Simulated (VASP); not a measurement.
# CoW3 (Pmm2) in VASP: further runs, part 2 of 2

VASP 6.6.1. The steps go on from the part before.

### 3 Single point, PBEsol (atom 2 (W) moved +0.080 Å along Cartesian [0 0 1])

File INCAR:

```
SYSTEM = CoW3
  ALGO = Fast
  EDIFF = 1E-7
  ENCUT = 520
  GGA = PS
  ISIF = 2
  ISMEAR = 0
  LASPH = .True.
  LCHARG = .False.
  LREAL = .False.
  LWAVE = .False.
  NBANDS = 34
  NELM = 60
  PREC = Accurate
  SIGMA = 0.15
```

File KPOINTS:

```
k-points
0
Gamma
  12 12 12
  0 0 0
```

File POSCAR:

```
CoW3
1.0
    3.8582449849      0.0000000000      0.0000000000
    0.0000000000      3.8582449849      0.0000000000
    0.0000000000      0.0000000000      3.8582449849
Co W
1 3
Direct
    0.0000000000      0.0000000000      0.0000000000
    0.0000000000      0.5000000000      0.5207348160
    0.5000000000      0.0000000000      0.5000000000
    0.5000000000      0.5000000000      0.0000000000
```

Potentials or basis: VASP PAW PBE potentials, release 64 (Co, W_sv).

Command:

```console
$ cat potpaw_PBE.64/Co/POTCAR potpaw_PBE.64/W_sv/POTCAR > POTCAR
$ mpirun -np 1 vasp_std > vasp.out
```

OUTCAR:

```text
SYSTEM = CoW3
   EDIFF = 1E-7
   ENCUT = 520
   GGA = PS
   ISIF = 2
   ISMEAR = 0
   LASPH = .True.
   LREAL = .False.
   NELM = 60
   PREC = Accurate

 ion  position               nearest neighbor table
   1  0.000  0.000  0.000-   2 2.67   2 2.67   4 2.73   3 2.73   3 2.73   4 2.73   3 2.73   4 2.73
                             3 2.73   4 2.73   2 2.79   2 2.79
   2  0.000  0.500  0.521-   1 2.67   4 2.67   1 2.67   4 2.67   3 2.73   3 2.73   3 2.73   3 2.73
                             1 2.79   4 2.79   4 2.79   1 2.79
   3  0.500  0.000  0.500-   1 2.73   4 2.73   1 2.73   4 2.73   4 2.73   4 2.73   1 2.73   1 2.73
                             2 2.73   2 2.73   2 2.73   2 2.73
   4  0.500  0.500  0.000-   2 2.67   2 2.67   3 2.73   3 2.73   1 2.73   3 2.73   3 2.73   1 2.73
                             1 2.73   1 2.73   2 2.79   2 2.79

  LATTYP: Found a simple cubic cell.
 ALAT       =     3.8582449849

  Lattice vectors:

 A1 = (   3.8582449849,   0.0000000000,   0.0000000000)
 A2 = (   0.0000000000,   3.8582449849,   0.0000000000)
 A3 = (   0.0000000000,   0.0000000000,   3.8582449849)

Analysis of symmetry for initial positions (statically):
[... 175 lines left out ...]
  free energy    TOTEN  =       -48.11125360 eV

  energy without entropy =      -48.05864838  energy(sigma->0) =      -48.08495099

 E-fermi :  10.8102     XC(G=0): -13.8096

 val. band max:       10.8088946430   @ k =  -0.1667   0.5000   0.0833
 cond. band min:      10.8107138783   @ k =  -0.1667   0.3333   0.4167
 fundamental gap:      0.0018192354
 Fermi energy:        10.8102441662

 k-point     1 :       0.0000    0.0000    0.0000
  band No.  band energies     occupation
      1     -62.7791      2.00000
      2     -62.5933      2.00000
      3     -62.5836      2.00000
      4     -27.5400      2.00000
      5     -27.5352      2.00000
      6     -27.5337      2.00000
[... 877 lines left out ...]
     33      15.9090      0.00000
     34      17.2879      0.00000

 [... further k-points ...]
[... 5 lines left out ...]
  --------------------------------------------------------------------------------------
  -------------------------------------------------------------------------------------
  Total        0.4770690      0.3222373      0.3240250      0.0000000      0.0000000      0.0000000
  in kB       13.3082932      8.9891163      9.0389861      0.0000000      0.0000000      0.0000000
  external PRESSURE =      10.4454652 kB  Pullay stress =       0.0000000 kB

 VOLUME and BASIS-vectors are now :
 -----------------------------------------------------------------------------
  energy-cutoff  :      520.00
  volume of cell :       57.43
      direct lattice vectors                 reciprocal lattice vectors
     3.858244985  0.000000000  0.000000000     0.259185201  0.000000000  0.000000000
     0.000000000  3.858244985  0.000000000     0.000000000  0.259185201  0.000000000
     0.000000000  0.000000000  3.858244985     0.000000000  0.000000000  0.259185201

 POSITION                                       TOTAL-FORCE (eV/Angst)
 -----------------------------------------------------------------------------------
      0.00000      0.00000      0.00000         0.000000      0.000000      0.369914
      0.00000      1.92912      2.00912         0.000000      0.000000     -1.104424
      1.92912      0.00000      1.92912         0.000000      0.000000     -0.071779
      1.92912      1.92912      0.00000         0.000000      0.000000      0.806290
 -----------------------------------------------------------------------------------
    total drift:                                0.000000      0.000000     -0.000031

  FREE ENERGIE OF THE ION-ELECTRON SYSTEM (eV)
  ---------------------------------------------------
  free  energy   TOTEN  =       -48.1112536042 eV

  energy  without entropy=      -48.0586483840  energy(sigma->0) =      -48.08495099
```

Run time: 9.5 min. Hardware: 1 thread of Intel Xeon 8259CL, shared host; peak memory 0.61 GiB.

What came out:

```
Free energy            : -48.1113 eV
Pressure               : 1.0 GPa
Largest force          : 1.104 eV/Å
Band gap on the k mesh : zero (an odd number of electrons rules out a gap without spin polarisation)
```

Forces on the atoms (eV/Å):
```
Co   0.000  0.000  0.370
W    0.000  0.000 -1.104
W    0.000  0.000 -0.072
W    0.000  0.000  0.806
```

Levels at points of the mesh, in eV from the Fermi level:
| k point | band 21 | band 22 | band 23 | band 24 | band 25 | band 26 | band 27 | band 28 | band 29 | band 30 |
| --- | --- | --- | --- | --- | --- | --- | --- | --- | --- | --- |
| (0.00, 0.00, 0.00) | -1.11 | -1.10 | 0.40 | 0.42 | 2.95 | 3.00 | 3.01 | 3.14 | 3.18 | 3.22 |
| (0.50, 0.00, 0.00) | -1.97 | -1.97 | -1.06 | -0.01 | 0.28 | 0.29 | 0.64 | 1.02 | 1.77 | 1.96 |
| (0.00, 0.50, 0.00) | -1.99 | -1.98 | -1.06 | 0.06 | 0.25 | 0.26 | 0.65 | 1.00 | 1.91 | 1.92 |
| (0.00, 0.00, 0.50) | -1.96 | -1.96 | -1.10 | 0.05 | 0.25 | 0.25 | 0.68 | 1.01 | 1.88 | 1.89 |
| (0.50, 0.50, 0.00) | -1.98 | -1.98 | -1.90 | -1.85 | -0.98 | 0.43 | 0.59 | 1.02 | 1.09 | 1.19 |
| (0.00, 0.50, 0.50) | -2.05 | -2.01 | -1.98 | -1.85 | -0.98 | 0.55 | 0.62 | 1.00 | 1.02 | 1.17 |
| (0.50, 0.00, 0.50) | -2.04 | -2.02 | -1.94 | -1.85 | -0.97 | 0.57 | 0.59 | 1.01 | 1.03 | 1.12 |
| (0.50, 0.50, 0.50) | -1.32 | -0.89 | -0.85 | -0.84 | 0.53 | 0.53 | 0.54 | 1.28 | 2.56 | 2.56 |

Caveat: the cell differs from its parent crystal (atom 2 (W) moved +0.080 Å along Cartesian [0 0 1]); the PAW data sets were made with another functional, which shifts forces and pressure a little; spin-orbit coupling is left out, which moves the levels of the heavy elements; the run has no spin polarisation. Spin polarisation is off, so any magnetic state and its effect on volume and gap are missing.
